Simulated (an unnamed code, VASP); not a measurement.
## Ti in VASP and in the unnamed code

```xyz
2
Lattice="2.7596 0.0000 0.0000 -1.3798 2.5425 0.0000 0.0000 0.0000 4.6362" Properties=species:S:1:pos:R:3 pbc="T T T"
Ti    0.0000    1.6950    1.1590
Ti    1.3798    0.8475    3.4771
```

Change from the starting cell: strain -0.0600 x Voigt [1, 0, 0, 0, 0, 0], atoms carried along.

Alike in both runs: task single point; functional r2SCAN; k mesh 24 × 24 × 14; occupations gaussian, width 0.15 eV; no spin polarisation.

|  | VASP | unnamed code |
| --- | --- | --- |
| version | VASP 6.6.1 | unnamed code |
| potentials or method | VASP PAW PBE potentials, release 64 (Ti_sv) | scalar-relativistic, plane waves, PAW |
| plane-wave cutoff (eV) | 520 | 500 |
| valence electrons in the cell | 24 | 24 |

The unnamed code gave:

| Property | Result |
| --- | --- |
| gap on the k mesh at the Fermi level (eV) | none |
| pressure (GPa) | 8.2 |
| traceless stress, the component that is largest in VASP (GPa) | 6.68 |
| rms of the force components (eV/Å) | 0.107 |

Estimate VASP's values.

gap on the k mesh at the Fermi level (eV): none; pressure (GPa): 8.6; traceless stress, the component that is largest in VASP (GPa): 6.72; rms of the force components (eV/Å): 0.107.

VASP's potentials were made for PBE, not for r2SCAN. Atom by atom the forces differ by 0.001 eV/Å (rms over components). A gap of «none» marks a metal or a gap that the smearing closes.

Run times:

- unnamed code: 120 s of wall time on 1 thread of an Intel Xeon at 2.5 GHz (Skylake/Cascade Lake), started by `dft run input.yaml --threads 1 --pin off --max-ram 2560MiB --backend cpu --events-out ev --progress --plain --runs-dir out`.

Each run was timed once on a host shared with other jobs, which can slow it. A run may also have computed things that aren't shown. The unnamed code was a development build.
